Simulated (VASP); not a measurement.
# WC (P-6m2) in VASP: vibrations by perturbation theory with PBEsol

Aim: the vibrations by perturbation theory of WC with PBEsol.

All numbers are computed with VASP 6.6.1; they aren't measurements. Logs are shortened: lines on timing, memory, paths and dates and some standing lists are left out, and cuts for length are marked.

## Step 1: The cell of the first run

The structure is hexagonal, space group P-6m2 (No. 187). The conventional cell has a = 2.899 Å, b = 2.899 Å, c = 2.827 Å, α = 90.00°, β = 90.00°, γ = 120.00°. Within 2.9 Å of W (site symmetry -6m2) lie 6 C at 2.19 Å and 8 W at 2.83 to 2.90 Å. Within 2.9 Å of C (site symmetry -6m2) lie 6 W at 2.19 Å and 8 C at 2.83 to 2.90 Å.

## Step 2: Vibrations by perturbation theory, PBEsol

INCAR reads:

```
PREC = Accurate ; ENCUT = 520
EDIFF = 1E-8 ; ISMEAR = 0
SIGMA = 0.1 ; LREAL = False
LASPH = True ; NELM = 100
ALGO = Normal ; ISIF = 2
LWAVE = False ; LCHARG = False
GGA = PS ; NBANDS = 16
IBRION = 8 ; NSW = 1
```

KPOINTS reads:

```
Automatic mesh
0
Gamma
  18 18 18
```

POSCAR reads:

```
WC
1.0
    2.8986712123      0.0000000000      0.0000000000
   -1.4493356061      2.5103229070      0.0000000000
    0.0000000000      0.0000000000      2.8274020971
W C
1 1
Direct
    0.0000000000      0.0000000000      0.0000000000
    0.3333333333      0.6666666667      0.5000000000
```

Potentials or basis: VASP PAW PBE potentials, release 64 (W_sv, C).

Started as:

```console
$ cat potpaw_PBE.64/W_sv/POTCAR potpaw_PBE.64/C/POTCAR > POTCAR
$ mpirun -np 1 vasp_std > vasp.out
```

OUTCAR:

```text
PREC = Accurate
   ENCUT = 520
   EDIFF = 1E-8
   ISMEAR = 0
   LREAL = False
   LASPH = True
   NELM = 100
   ISIF = 2
   GGA = PS
   IBRION = 8
   NSW = 1

 ion  position               nearest neighbor table
   1  0.000  0.000  0.000-   2 2.19   2 2.19   2 2.19   2 2.19   2 2.19   2 2.19
   2  0.333  0.667  0.500-   1 2.19   1 2.19   1 2.19   1 2.19   1 2.19   1 2.19

  LATTYP: Found a hexagonal cell.
 ALAT       =     2.8986712123
 C/A-ratio  =     0.9754131773

  Lattice vectors:

 A1 = (   2.8986712123,   0.0000000000,   0.0000000000)
 A2 = (  -1.4493356061,   2.5103229070,   0.0000000000)
 A3 = (   0.0000000000,   0.0000000000,   2.8274020971)

Analysis of symmetry for initial positions (statically):
=====================================================================
 Subroutine PRICEL returns:
 Original cell was already a primitive cell.

 Routine SETGRP: Setting up the symmetry group for a
 hexagonal supercell.

 Subroutine GETGRP returns: Found 12 space group operations
 (whereof 12 operations were pure point group operations)
 out of a pool of 24 trial point group operations.

The static configuration has the point symmetry D_3h.

Analysis of symmetry for dynamics (positions and initial velocities):
=====================================================================
 Subroutine PRICEL returns:
 Original cell was already a primitive cell.

 Routine SETGRP: Setting up the symmetry group for a
 hexagonal supercell.

 Subroutine GETGRP returns: Found 12 space group operations
 (whereof 12 operations were pure point group operations)
 out of a pool of 24 trial point group operations.

The dynamic configuration has the point symmetry D_3h.

 Subroutine INISYM returns: Found 12 space group operations
 (whereof 12 operations are pure point group operations),
 and found     1 'primitive' translations

----------------------------------------------------------------------------------------

[... 616 lines left out ...]
  external PRESSURE =      12.8331377 kB  Pullay stress =       0.0000000 kB

 VOLUME and BASIS-vectors are now :
 -----------------------------------------------------------------------------
  energy-cutoff  :      520.00
  volume of cell :       20.57
      direct lattice vectors                 reciprocal lattice vectors
     2.898671212  0.000000000  0.000000000     0.344985660  0.199177563  0.000000000
    -1.449335606  2.510322907  0.000000000     0.000000000  0.398355127  0.000000000
     0.000000000  0.000000000  2.827402097     0.000000000  0.000000000  0.353681565

 POSITION                                       TOTAL-FORCE (eV/Angst)
 -----------------------------------------------------------------------------------
      0.00000      0.00000      0.00000        -0.000000      0.000000      0.000000
     -0.00000      1.67355      1.41370         0.000000     -0.000000      0.000000
 -----------------------------------------------------------------------------------
    total drift:                               -0.000000      0.000000     -0.000000

  FREE ENERGIE OF THE ION-ELECTRON SYSTEM (eV)
  ---------------------------------------------------
  free  energy   TOTEN  =       -23.9001164169 eV

  energy  without entropy=      -23.8985318883  energy(sigma->0) =      -23.89932415

[... ionic steps 2 to 3 ...]

--------------------------------------- Ionic step        4  -------------------------------------------

------------------------ aborting loop because EDIFF is reached ----------------------------------------
[... 11 lines left out ...]
[... ionic steps 8 to 8 ...]

--------------------------------------- Ionic step        9  -------------------------------------------

 Free energy of the ion-electron system (eV)
  ---------------------------------------------------
  ---------------------------------------------------
  free energy    TOTEN  =        -0.12146829 eV

  energy without entropy =       -0.12146829

------------------------ aborting loop because EDIFF is reached ----------------------------------------

 INTERNAL STRAIN TENSOR  FOR ION    2  DIRECTION 3   (eV/Angst):
 -----------------------------------------------------------------------------
     0.01928  0.00000 -0.00000
     0.00000  0.01928 -0.00000
    -0.00000 -0.00000 -0.03172

 INTERNAL STRAIN TENSOR FOR ION    2 for displacements in x,y,z  (eV/Angst):
          X           Y           Z          XY          YZ          ZX
  --------------------------------------------------------------------------------
  x     0.00000    -0.00000    -0.00000     6.10199     0.00000     0.00000
  y     6.10199    -6.10199    -0.00000    -0.00000     0.00000     0.00000
  z     0.00000     0.00000     0.00000     0.00000     0.00000     0.00000

 SECOND DERIVATIVES (NOT SYMMETRIZED)
 ------------------------------------
               1X          1Y          1Z          2X          2Y          2Z
  1X   -15.933581   -0.000000    0.000000   15.933581    0.000000    0.000000
  1Y    -0.000000  -15.933581    0.000000    0.000000   15.933581    0.000000
  1Z    -0.000000    0.000000  -14.720037    0.000000    0.000000   14.720037
  2X    15.931431    0.000000    0.000000  -15.931431   -0.000000    0.000000
  2Y     0.000000   15.931431    0.000000   -0.000000  -15.931431    0.000000
  2Z    -0.000000    0.000000   14.709837    0.000000    0.000000  -14.709837

 Eigenvectors and eigenvalues of the dynamical matrix
 ----------------------------------------------------

   1 f  =   18.583713 THz   116.764916 2PiTHz  619.885957 cm-1    76.856029 meV
             X         Y         Z           dx          dy          dz
      0.000000  0.000000  0.000000    -0.235949   -0.075233    0.000000
     -0.000000  1.673549  1.413701     0.923062    0.294321    0.000000
[... 21 lines left out ...]
   6 f/i=    0.001485 THz     0.009333 2PiTHz    0.049549 cm-1     0.006143 meV
             X         Y         Z           dx          dy          dz
      0.000000  0.000000  0.000000     0.000000    0.000000   -0.968832
     -0.000000  1.673549  1.413701     0.000000    0.000000   -0.247718

--------------------------------------------------------------------------------------------------------

 ELASTIC MODULI CONTR FROM IONIC RELAXATION (kBar)
 Direction    XX          YY          ZZ          XY          YZ          ZX
 --------------------------------------------------------------------------------
 XX        -149.8788    149.8788      0.0000     -0.0000      0.0000     -0.0000
 YY         149.8788   -149.8788     -0.0000     -0.0000     -0.0000      0.0000
 ZZ           0.0000     -0.0000     -0.0000      0.0000     -0.0000      0.0000
 XY          -0.0000     -0.0000      0.0000   -149.8788      0.0000     -0.0000
 YZ           0.0000     -0.0000     -0.0000      0.0000     -0.0000     -0.0000
 ZX          -0.0000      0.0000      0.0000     -0.0000     -0.0000     -0.0000
 --------------------------------------------------------------------------------
```

It took 19 min on 1 thread of Intel Xeon Platinum 8488C (Sapphire Rapids), shared host; peak memory 1.1 GiB.

Results:

| Property | Result |
| --- | --- |
| Highest phonon frequency at Γ | 620 cm⁻¹ |

Phonon frequencies in cm⁻¹ (negative: imaginary):
```
              q point        frequencies
(0.000, 0.000, 0.000)  0 0 0 596 620 620
```

Caveat: the cell stands under pressure or tension, which shifts response properties; the PAW data sets were made with another functional, which shifts forces and pressure a little; spin-orbit coupling is left out, which moves the levels of the heavy elements.
